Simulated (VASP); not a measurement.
# Si18N25 (a cell with a defect) in VASP: single point with PBEsol

Aim: the single point of Si18N25 (a cell with a defect) with PBEsol.

All numbers are computed with VASP 6.6.1; they aren't measurements. Logs are shortened: lines on timing, memory, paths and dates and some standing lists are left out, and cuts for length are marked.

### Step 1. The cell of the first run

The cell holds a defect, 43 atoms: a = 7.625 Å, b = 7.625 Å, c = 8.731 Å, α = 90.00°, β = 90.00°, γ = 120.00°.

### Step 2. Single point, PBEsol, collinear spin

INCAR

```
PREC = Accurate
ENCUT = 520
EDIFF = 1E-6
ISMEAR = -1
SIGMA = 0.05
LREAL = Auto
LASPH = True
NELM = 200
ALGO = Normal
ISIF = 2
LWAVE = False
LCHARG = False
ISPIN = 2
MAGMOM = 0 0 0 0 0 0 0 0 0 0 0 0 0 0 0 0 0 0 0 0 0 0 0 0 0 0 0 0 0 0 0 0 0 0 0 0 0 0 0 0 0 0 1
LORBIT = 11
GGA = PS
ISYM = 0
NBANDS = 130
GGA_COMPAT = False
```

KPOINTS

```
Automatic mesh
0
Gamma
  1 1 1
  0.25 0.25 0.25
```

POSCAR

```
Si18N25
1.0
    7.6247150000      0.0000000000      0.0000000000
   -3.8123570000      6.6031970000      0.0000000000
    0.0000000000      0.0000000000      8.7312990000
Si N
18 25
Direct
    0.1719280000      0.7670930000      0.0839890000
    0.1650540000      0.7440090000      0.4177100000
    0.1720400000      0.7673310000      0.7514990000
    0.2349370000      0.4124630000      0.0823390000
    0.2191120000      0.3622880000      0.4177450000
    0.2350440000      0.4126100000      0.7531840000
    0.5923530000      0.8291690000      0.0843800000
    0.5855160000      0.8175050000      0.4176710000
    0.5924140000      0.8292110000      0.7510360000
    0.8266490000      0.2325070000      0.2514700000
    0.8266820000      0.2325290000      0.5838970000
    0.8278810000      0.2356180000      0.9176690000
    0.7668600000      0.5965170000      0.2510130000
    0.7668440000      0.5965270000      0.5843070000
    0.7675130000      0.5979130000      0.9176700000
    0.4126570000      0.1828830000      0.2413410000
    0.4126920000      0.1831740000      0.5939120000
    0.4070030000      0.1770900000      0.9176330000
    0.3329440000      0.6704040000      0.0816050000
    0.3281120000      0.6518030000      0.4177190000
    0.3329210000      0.6705100000      0.7540350000
    0.6691770000      0.3350890000      0.2503800000
    0.6693280000      0.3351650000      0.5850710000
    0.6676950000      0.3370820000      0.9177240000
    0.3298460000      0.0299590000      0.0824060000
    0.2948310000      0.0369020000      0.4176520000
    0.3299220000      0.0300950000      0.7528150000
    0.9719480000      0.2998250000      0.0849390000
    0.9678580000      0.3082740000      0.4177040000
    0.9719580000      0.2997890000      0.7505230000
    0.7025850000      0.6767270000      0.0843930000
    0.6974370000      0.6677140000      0.4176760000
    0.7026400000      0.6768020000      0.7510060000
    0.6605200000      0.9700730000      0.2529900000
    0.6604780000      0.9700710000      0.5823360000
    0.6686790000      0.9736980000      0.9177000000
    0.0276180000      0.6949720000      0.2496550000
    0.0277200000      0.6954010000      0.5857180000
    0.0280370000      0.7006970000      0.9177220000
    0.3217980000      0.3485550000      0.2408580000
    0.3219340000      0.3488570000      0.5945580000
    0.3025140000      0.3338720000      0.9177510000
    0.1165960000      0.0667020000      0.4162980000
```

Potentials or basis: VASP PAW PBE potentials, release 64 (Si, N).

On the command line:

```bash
$ cat potpaw_PBE.64/Si/POTCAR potpaw_PBE.64/N/POTCAR > POTCAR
$ mpirun -np 1 vasp_std > vasp.out
```

OUTCAR:

```text
PREC = Accurate
   ENCUT = 520
   EDIFF = 1E-6
   ISMEAR = -1
   LREAL = Auto
   LASPH = True
   NELM = 200
   ISIF = 2
   ISPIN = 2
   LORBIT = 11
   GGA = PS
   ISYM = 0

 ion  position               nearest neighbor table
   1  0.172  0.767  0.084-  19 1.72  37 1.73  39 1.74  25 1.75   3 2.90   2 2.92   4 2.97   7 3.00
                            15 3.05  13 3.06  16 3.08  18 3.08
   2  0.165  0.744  0.418-  20 1.71  38 1.73  37 1.73  26 1.94   1 2.92   3 2.92   8 2.97  14 3.03
                            13 3.03   5 3.14
   3  0.172  0.767  0.751-  21 1.72  38 1.73  39 1.74  27 1.75   1 2.90   2 2.92   6 2.97   9 3.00
                            15 3.05  14 3.06  18 3.08  17 3.08
   4  0.235  0.412  0.082-  40 1.71  19 1.72  42 1.73  28 1.74   6 2.87   5 2.95   1 2.97   7 2.98
                            16 3.03  12 3.06  18 3.06  10 3.08
   5  0.219  0.362  0.418-  29 1.75  41 1.76  40 1.76  20 1.93  43 1.98  17 2.90  16 2.91   4 2.95
                             6 2.95  11 3.01  10 3.01   2 3.14
   6  0.235  0.413  0.753-  41 1.71  21 1.72  42 1.73  30 1.74   4 2.87   5 2.95   3 2.97   9 2.98
                            17 3.03  12 3.05  18 3.06  11 3.08
   7  0.592  0.829  0.084-  19 1.73  36 1.74  34 1.74  31 1.74   9 2.91   8 2.91   4 2.98   1 3.00
                            10 3.05  15 3.06  12 3.06  13 3.07
   8  0.586  0.818  0.418-  20 1.72  32 1.73  35 1.76  34 1.76   7 2.91   9 2.91   2 2.97  14 3.03
                            13 3.03  10 3.11  11 3.11
   9  0.592  0.829  0.751-  21 1.73  36 1.74  33 1.74  35 1.74   7 2.91   8 2.91   6 2.98   3 3.00
[... 11 lines left out ...]
  15  0.768  0.598  0.918-  39 1.73  24 1.74  33 1.74  31 1.74  13 2.91  14 2.91  18 3.01  12 3.02
                             3 3.05   1 3.05   9 3.06   7 3.06
  16  0.413  0.183  0.241-  22 1.71  25 1.72  40 1.72  26 1.85  18 2.83   5 2.91  13 2.95  10 2.99
                             4 3.03  17 3.08   1 3.08
  17  0.413  0.183  0.594-  23 1.71  27 1.72  41 1.72  26 1.85  18 2.83   5 2.90  14 2.95  11 2.99
                             6 3.03  16 3.08   3 3.08
  18  0.407  0.177  0.918-  27 1.74  24 1.74  25 1.74  42 1.74  16 2.83  17 2.83  15 3.01  12 3.01
                             6 3.06   4 3.06   3 3.08   1 3.08
  19  0.333  0.670  0.082-   1 1.72   4 1.72   7 1.73
  20  0.328  0.652  0.418-   2 1.71   8 1.72   5 1.93
  21  0.333  0.671  0.754-   3 1.72   6 1.72   9 1.73
  22  0.669  0.335  0.250-  16 1.71  10 1.73  13 1.74
  23  0.669  0.335  0.585-  17 1.71  11 1.73  14 1.74
  24  0.668  0.337  0.918-  18 1.74  15 1.74  12 1.74
  25  0.330  0.030  0.082-  16 1.72  18 1.74   1 1.75
  26  0.295  0.037  0.418-  43 1.49  16 1.85  17 1.85   2 1.94
  27  0.330  0.030  0.753-  17 1.72  18 1.74   3 1.75
  28  0.972  0.300  0.085-  10 1.74   4 1.74  12 1.74
  29  0.968  0.308  0.418-  11 1.73  10 1.73   5 1.75
  30  0.972  0.300  0.751-  11 1.74  12 1.74   6 1.74
  31  0.703  0.677  0.084-  15 1.74  13 1.74   7 1.74
  32  0.697  0.668  0.418-  14 1.73  13 1.73   8 1.73
[... 8 lines left out ...]
  41  0.322  0.349  0.595-   6 1.71  17 1.72   5 1.76
  42  0.303  0.334  0.918-   4 1.73   6 1.73  18 1.74
  43  0.117  0.067  0.416-  26 1.49   5 1.98

IMPORTANT INFORMATION: All symmetrisations will be switched off!
NOSYMM: (Re-)initialisation of all symmetry stuff for point group C_1.

----------------------------------------------------------------------------------------

                                     Primitive cell

  volume of cell :     439.5990

  direct lattice vectors                    reciprocal lattice vectors
     7.624715000  0.000000000  0.000000000     0.131152443  0.075720887  0.000000000
    -3.812357000  6.603197000  0.000000000     0.000000000  0.151441794  0.000000000
     0.000000000  0.000000000  8.731299000     0.000000000  0.000000000  0.114530495

  length of vectors
     7.624715000  7.624714848  8.731299000     0.151441791  0.151441794  0.114530495

  position of ions in fractional coordinates (direct lattice)
     0.171928000  0.767093000  0.083989000
     0.165054000  0.744009000  0.417710000
     0.172040000  0.767331000  0.751499000
     0.234937000  0.412463000  0.082339000
     0.219112000  0.362288000  0.417745000
     0.235044000  0.412610000  0.753184000
[... 35 lines left out ...]
     0.302514000  0.333872000  0.917751000
     0.116596000  0.066702000  0.416298000

  ion indices of the primitive-cell ions
   primitive index   ion index
                 1           1
                 2           2
                 3           3
                 4           4
                 5           5
                 6           6
[... 35 lines left out ...]
                42          42
                43          43

----------------------------------------------------------------------------------------

 KPOINTS: Automatic mesh

Automatic generation of k-mesh.
 Grid dimensions read from file:
 generate k-points for:    1    1    1

[... 38 lines left out ...]
   ISPIN  =      2    spin polarized calculation?
   LNONCOLLINEAR =      F non collinear calculations
   LSORBIT =      F    spin-orbit coupling
   LASPH  =      T    aspherical Exc in radial PAW
   ENCUT  =  520.0 eV  38.22 Ry    6.18 a.u.  14.18 14.18 16.23*2*pi/ulx,y,z
   NELM   =    200;   NELMIN=  2; NELMDL= -5     # of ELM steps
   EDIFF  = 0.1E-05   stopping-criterion for ELM
   LREAL  =      T    real-space projection
   EDIFFG = 0.1E-04   stopping-criterion for IOM
   NSW    =      0    number of steps for IOM
   IBRION =     -1    ionic relax: 0-MD 1-quasi-New 2-CG
   NFREE  =      0    steps in history (QN), initial steepest desc. (CG)
   ISIF   =      2    stress and relaxation
   ISYM   =      0    0-nonsym 1-usesym 2-fastsym
   POTIM  = 0.5000    time-step for ionic-motion
   TEBEG  =    0.0;   TEEND  =   0.0 temperature during run
   PSTRESS=    0.0 pullay stress
   NELECT =     197.0000    total number of electrons
   NUPDOWN=      -1.0000    fix difference up-down
   EMIN   =  10.00;   EMAX   =-10.00  energy-range for DOS
   EFERMI =   0.00;   METHOD = LEGACY
   ISMEAR =    -1;   SIGMA  =   0.05  broadening in eV -4-tet -1-fermi 0-gaus
   EFERMI_NEDOS =   21; number of points for ismear=-14 and -15
   IALGO  =     38    algorithm
   IMIX   =      4    mixing-type and parameters
     AMIX     =   0.40;   BMIX     =  1.00
     AMIX_MAG =   1.60;   BMIX_MAG =  1.00
  volume/ion in A,a.u.               =      10.22        68.99
  Fermi-wavevector in a.u.,A,eV,Ry     =   1.252789  2.367428 21.354082  1.569481
  Thomas-Fermi vector in A             =   2.386673
   LORBIT       =     11    0 simple, 1 ext, 2 COOP (PROOUT), +10 PAW based schemes
   GGA     = PS    functional components
   LHFCALC =     F    Hartree Fock is set to
   AEXX    =    0.0000 exact exchange contribution
   IVDW    =     0    specifies the selected vdW correction
   LEPSILON=     F    determine dielectric tensor
   LRPA    =     F    only Hartree local field effects (RPA)
 spin polarized calculation
  energy-cutoff  :      520.00
  volume of cell :      439.60
 maximum number of plane-waves:     11845
 NGX is ok and might be reduce to    60
   NGX = 29   NGY = 29   NGZ = 33

 number of electron     196.9999993 magnetization       1.0000000

 Free energy of the ion-electron system (eV)
  ---------------------------------------------------
  ext. energy  EPLUGINS =         0.00000000
  ---------------------------------------------------
  free energy    TOTEN  =      -364.71980865 eV

  energy without entropy =     -364.71979784  energy(sigma->0) =     -364.71980324

 E-fermi :   7.8049     XC(G=0): -11.1369

 val. band max:        7.2519138656   @ k =   0.5000  -0.2500   0.2500
 cond. band min:       8.3717742122   @ k =   0.5000   0.2500   0.2500
 fundamental gap:      1.1198603466
 Fermi energy:         7.8049090535

 spin component 1

 k-point     1 :       0.2500    0.2500    0.2500
  band No.  band energies     occupation
      1     -12.3189      1.00000
      2     -10.8679      1.00000
      3     -10.4720      1.00000
      4     -10.3479      1.00000
      5     -10.1340      1.00000
      6      -9.8050      1.00000
[... 667 lines left out ...]
    109      12.3731      0.00000
    110      12.4937      0.00000
 Fermi energy:         7.8049090535

 spin component 2

 k-point     1 :       0.2500    0.2500    0.2500
  band No.  band energies     occupation
      1     -12.0401      1.00000
      2     -10.8540      1.00000
      3     -10.4650      1.00000
      4     -10.3403      1.00000
      5     -10.1187      1.00000
      6      -9.7972      1.00000
[... 667 lines left out ...]
    109      12.3917      0.00000
    110      12.5186      0.00000
 [bands above 110 left out]

------------------------ aborting loop because EDIFF is reached ----------------------------------------

  FORCE on cell =-STRESS in cart. coord.  units (eV):
  Direction    XX          YY          ZZ          XY          YZ          ZX
  --------------------------------------------------------------------------------------
  -------------------------------------------------------------------------------------
  Total        7.5098376     -1.5305752      7.0574308      2.0417850     -0.0174729     -0.0302046
  in kB       27.3706051     -5.5783855     25.7217482      7.4415577     -0.0636823     -0.1100846
  external PRESSURE =      15.8379893 kB  Pullay stress =       0.0000000 kB

 VOLUME and BASIS-vectors are now :
 -----------------------------------------------------------------------------
  energy-cutoff  :      520.00
  volume of cell :      439.60
      direct lattice vectors                 reciprocal lattice vectors
     7.624715000  0.000000000  0.000000000     0.131152443  0.075720887  0.000000000
    -3.812357000  6.603197000  0.000000000     0.000000000  0.151441794  0.000000000
     0.000000000  0.000000000  8.731299000     0.000000000  0.000000000  0.114530495

 POSITION                                       TOTAL-FORCE (eV/Angst)
 -----------------------------------------------------------------------------------
     -1.61353      5.06527      0.73333         0.037310      0.142392     -0.021343
     -1.57794      4.91284      3.64715         0.030754      0.128443     -0.016370
     -1.61358      5.06684      6.56156         0.029392      0.128806      0.010693
      0.21887      2.72357      0.71893         0.107196      0.031676     -0.011435
      0.28950      2.39226      3.64746         0.101796      0.036089      0.000233
      0.21913      2.72455      6.57627         0.105821      0.021482     -0.006429
[... 35 lines left out ...]
      1.03374      2.20462      8.01316        -0.019647      0.011808     -0.006052
      0.63472      0.44045      3.63482        -0.024028     -0.038362      0.019429
 -----------------------------------------------------------------------------------
    total drift:                               -0.006897      0.006971      0.005881

  FREE ENERGIE OF THE ION-ELECTRON SYSTEM (eV)
  ---------------------------------------------------
  free  energy   TOTEN  =      -364.7198086527 eV

  energy  without entropy=     -364.7197978352  energy(sigma->0) =     -364.71980324

 total charge

# of ion       s       p       d       tot
------------------------------------------
    1        0.678   0.982   0.000   1.659
    2        0.682   0.943   0.000   1.626
    3        0.678   0.982   0.000   1.659
    4        0.681   0.997   0.000   1.678
    5        0.650   0.930   0.000   1.580
    6        0.681   0.997   0.000   1.678
[... 35 lines left out ...]
   42        1.218   2.722   0.000   3.940
   43        1.309   2.277   0.000   3.586
--------------------------------------------------
tot         42.756  84.857   0.000 127.614

 magnetization (x)

# of ion       s       p       d       tot
------------------------------------------
    1       -0.000  -0.000   0.000  -0.000
    2       -0.000  -0.000   0.000  -0.001
    3       -0.000  -0.000   0.000  -0.000
    4       -0.000  -0.000   0.000  -0.000
    5       -0.002  -0.005   0.000  -0.007
    6       -0.000  -0.000   0.000  -0.000
[... 35 lines left out ...]
   42       -0.000   0.001   0.000   0.001
   43        0.015   0.535   0.000   0.550
--------------------------------------------------
tot          0.027   0.650   0.000   0.678
```

Wall time 21 min (1 thread of Oxide Virtual Turin-like, shared host); peak memory 0.95 GiB.

What came out:

```yaml
Free_energy: -364.7198 eV
Pressure: 1.6 GPa
Largest_force: 0.167 eV/Å
Band_gap_on_the_k_mesh: 1.12 eV
Net_moment: 1.00 μB per cell
Site_moments: Si -0.00, -0.01, +0.00, +0.01 (each value once); N +0.00, -0.00, +0.01, +0.04, +0.55 (each value once) μB
Valence_electrons_inside_the_program's_atomic_spheres: Si 1.66, 1.63, 1.68, 1.58, 1.65, 1.67 (each value once); N 3.96, 3.88, 3.95, 3.93, 3.94, 3.80, 3.92, 3.91, 3.59 (each value once)
```

Forces in eV/Å, atoms in the order of the input:
```
Si   0.037  0.142 -0.021
Si   0.031  0.128 -0.016
Si   0.029  0.129  0.011
Si   0.107  0.032 -0.011
Si   0.102  0.036  0.000
Si   0.106  0.021 -0.006
Si  -0.017  0.021  0.004
Si  -0.030  0.019 -0.003
Si  -0.032  0.017 -0.010
Si  -0.060 -0.150 -0.008
Si  -0.062 -0.153  0.022
Si  -0.048 -0.136  0.015
Si  -0.092  0.000 -0.012
Si  -0.090 -0.002  0.028
Si  -0.106 -0.009  0.008
Si   0.039 -0.037  0.029
Si   0.048 -0.044 -0.029
Si   0.034 -0.014  0.007
N   -0.013  0.014 -0.006
N    0.002 -0.006  0.001
N   -0.004  0.020 -0.003
N    0.055 -0.037  0.012
N    0.038 -0.033 -0.015
N    0.010 -0.037 -0.003
N   -0.035 -0.142  0.028
N    0.023 -0.032  0.003
N   -0.039 -0.133 -0.019
N   -0.078 -0.015 -0.003
N   -0.088 -0.006 -0.002
N   -0.070 -0.010 -0.020
N    0.028 -0.030 -0.003
N    0.012 -0.009 -0.002
N    0.031 -0.033 -0.009
N    0.034  0.143 -0.002
N    0.044  0.144  0.013
N    0.043  0.138  0.002
N    0.052  0.018  0.001
N    0.044  0.018  0.011
N    0.089  0.021 -0.005
N   -0.064  0.029 -0.016
N   -0.066  0.002  0.018
N   -0.020  0.012 -0.006
N   -0.024 -0.038  0.019
```

Caveat: the PAW data sets were made with another functional, which shifts forces and pressure a little.
